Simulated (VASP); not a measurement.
Runs of VASP 6.6.1 on ZrO2. The structure is that of space group P2_1/c (No. 14), or close to it. The cells are those of the table. 

```csv
level,cell,gap on the mesh (eV),pressure (GPa),largest force (eV/Å)
RPBE+D3(BJ),"a = 5.149, b = 5.202, c = 5.323 Å, angles 90.0, 99.2, 90.0°, 12 atoms",3.74,(a),0.37
PBE exchange alone,"a = 5.114, b = 5.167, c = 5.287 Å, angles 90.0, 99.2, 90.0°, 12 atoms",3.86,30.6,0.37
PBEsol,"a = 5.114, b = 5.167, c = 5.287 Å, angles 90.0, 99.2, 90.0°, 12 atoms",3.69,3.4,0.21
PBE+D3(BJ),"a = 5.149, b = 5.202, c = 5.323 Å, angles 90.0, 99.2, 90.0°, 12 atoms",3.69,(b),0.14
```

Alike in all rows: task single point; potentials or basis VASP PAW PBE potentials, release 64 (Zr_sv, O); no spin polarisation; k mesh 5 × 5 × 5; cutoff (eV) 600; smearing fermi-dirac 0.05 eV.

Estimate the missing entries.

(a) -11.6; (b) 1.5.

Caveats: the PAW data sets were made with another functional, which shifts forces and pressure a little (at least some runs); the cell stands under pressure (at least some runs); the cell stands under tension (at least some runs); the dispersion term is far too large for a dense solid, which distorts pressure and volume (at least some runs).

A k mesh can miss the band edges, and the runs leave out spin-orbit coupling on Zr.

Cost: 4 timed runs behind this (inputs of 12 atoms) took 3.1 to 6.2 min of wall time each, on one MPI rank of Intel Xeon 6975P-C (Granite Rapids) or Intel Xeon Platinum 8559C (Emerald Rapids). Among them: PBEsol single point, 3.1 min; PBE+D3(BJ) single point, 6.1 min; RPBE+D3(BJ) single point, 6.2 min. This isn't a like-for-like benchmark. The hosts were shared with other jobs, which can slow a run.
